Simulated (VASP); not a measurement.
# CoW3: single point with PBEsol

CoW3:

```
Co W
1.0
     3.95470    0.00000    0.00000
     0.00000    3.95470    0.00000
     0.00000    0.00000    3.85824
Co W
1 3
Cartesian
  0.0000 0.0000 0.0000
  0.0000 1.9774 1.9291
  1.9774 0.0000 1.9291
  1.9774 1.9774 0.0000
```

This cell differs from its parent crystal: strain +0.025 along x and y, +0.000 along z.

```json
{
 "Program": "VASP 6.6.1",
 "Task": "single point",
 "Functional": "PBEsol",
 "Potentials or basis": "VASP PAW PBE potentials, release 64 (Co, W_sv)",
 "Cutoff": "520 eV",
 "k mesh": "12 × 12 × 12",
 "Occupations": "gaussian, width 0.15 eV",
 "Spin": "no spin polarisation",
 "Dipole correction": "no",
 "Further INCAR settings": "ALGO = Fast; EDIFF = 1e-07; NBANDS = 34"
}
```

The pressure is -12.8 GPa and the band gap on the k mesh is zero (an odd number of electrons rules out a gap without spin polarisation).

Stress tensor (GPa, compression positive):
```
-12.96   0.00   0.00
  0.00 -12.96   0.00
  0.00   0.00 -12.45
```

Levels at points of the mesh, in eV from the Fermi level:
```tsv
k point	band 21	band 22	band 23	band 24	band 25	band 26	band 27	band 28	band 29	band 30
(0.00, 0.00, 0.00)	-1.10	-0.89	0.30	0.45	2.78	2.80	2.80	2.83	2.83	3.29
(0.50, 0.00, 0.00)	-1.93	-1.82	-1.02	-0.05	0.26	0.27	0.57	0.97	1.74	1.82
(0.50, 0.50, 0.00)	-1.95	-1.85	-1.85	-1.73	-0.92	0.54	0.54	0.92	0.92	1.00
(0.00, 0.00, 0.50)	-1.88	-1.88	-0.92	0.17	0.17	0.28	0.81	0.89	1.67	1.67
(0.50, 0.00, 0.50)	-1.96	-1.93	-1.93	-1.72	-0.89	0.56	0.58	1.03	1.05	1.12
(0.50, 0.50, 0.50)	-1.09	-0.99	-0.65	-0.65	0.43	0.46	0.46	1.06	2.30	2.46
```

Wall time 5.2 min on 1 thread of Intel(R) Xeon(R) 6975P-C (Granite Rapids), on a shared host, peak memory 0.42 GiB.

Caveat: the cell differs from its parent crystal (strain +0.025 along x and y, +0.000 along z); the cell stands under tension; the PAW data sets were made with another functional, which shifts forces and pressure a little; spin-orbit coupling is left out, which moves the levels of the heavy elements; the run has no spin polarisation. Spin polarisation is off, so any magnetic state and its effect on volume and gap are missing.
